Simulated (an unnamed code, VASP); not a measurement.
AlGa3N4 in VASP and in the unnamed code

```xyz
8
Lattice="4.4860 -0.0675 -0.0675 -0.0675 4.4860 -0.0675 -0.0675 -0.0675 4.4860" Properties=species:S:1:pos:R:3 pbc="T T T"
Al    0.0000    0.0000    0.0000
Ga    2.2092    2.2092   -0.0675
Ga    2.2092   -0.0675    2.2092
Ga   -0.0675    2.2092    2.2092
N     3.3185    3.3185    0.9980
N     3.3185    0.9980    3.3185
N     0.9980    3.3185    3.3185
N     1.0668    1.0668    1.0668
```

Alike in both runs: task single point; functional LDA; k mesh 6 × 6 × 6; occupations gaussian, width 0.05 eV; no spin polarisation.

|  | VASP | unnamed code |
| --- | --- | --- |
| version | VASP 6.6.1 | unnamed code |
| potentials or method | VASP PAW LDA potentials, release 64 (Al, Ga_d, N), cutoff 520 eV | scalar-relativistic, plane waves, PAW |
| valence electrons in the cell | 62 | 62 |

```csv
,VASP,unnamed code,unnamed code less VASP
gap on the k mesh at the Fermi level (eV),2.14,2.14,-0.007
least direct gap on the mesh (eV),2.14,2.14,-0.007
pressure (GPa),-5.9,-6.8,-0.89
"traceless stress, the component that is largest in VASP (GPa)",6.05,5.95,-0.100
rms of the force components (eV/Å),0.282,0.270,-0.0121
```

LDA's correlation is that of Perdew and Zunger in VASP and of Perdew and Wang (1992) in the unnamed code. Atom by atom the forces differ by 0.016 eV/Å (rms over components).

Time and hardware:

- unnamed code: 7.2 s of wall time on 2 threads of an Arm Neoverse V2, started by `dft run input.yaml --threads 2 --pin off --max-ram 4096MiB --backend cpu --events-out ev --progress --plain --runs-dir out`.

Each run was timed once on a host shared with other jobs, which can slow it. A time includes anything else that the run computed. The unnamed code was a development build. These times show the scale of the cost.
